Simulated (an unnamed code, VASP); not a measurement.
K: VASP beside the unnamed code

```
K
1.0
     0.00000    4.05316    4.05316
     4.05316    0.00000    4.05316
     4.05316    4.05316    0.00000
K
2
Direct
  0.87500 0.87500 0.87500
  0.12500 0.12500 0.12500
```

Change from the starting cell: volume scaled by 0.6, PAW files.

Alike in both runs: task single point; functional PBE; k mesh 8 × 8 × 8; occupations fermi-dirac, width 0.1 eV; no spin polarisation.

```csv
,VASP,unnamed code
version,VASP 6.6.1,unnamed code
potentials or method,"VASP PAW PBE potentials, release 64 (K_sv)","PAW with the unnamed code's default frozen-core files, scalar-relativistic"
plane-wave cutoff (eV),520,420
valence electrons in the cell,18,18
```

|  | VASP | unnamed code | unnamed code less VASP |
| --- | --- | --- | --- |
| pressure (GPa) | 1.4 | 1.4 | +0.01 |

Cost of the runs:

- unnamed code: 4 s of wall time on 1 thread of an Arm Neoverse V1, started by `dft run input.yaml --threads 1 --pin off --max-ram 2048MiB --backend cpu --events-out ev --progress --plain --runs-dir out`.

Each run was timed once on a shared host, so it is rough. A run may also have computed things that aren't shown. The unnamed code was a development build.
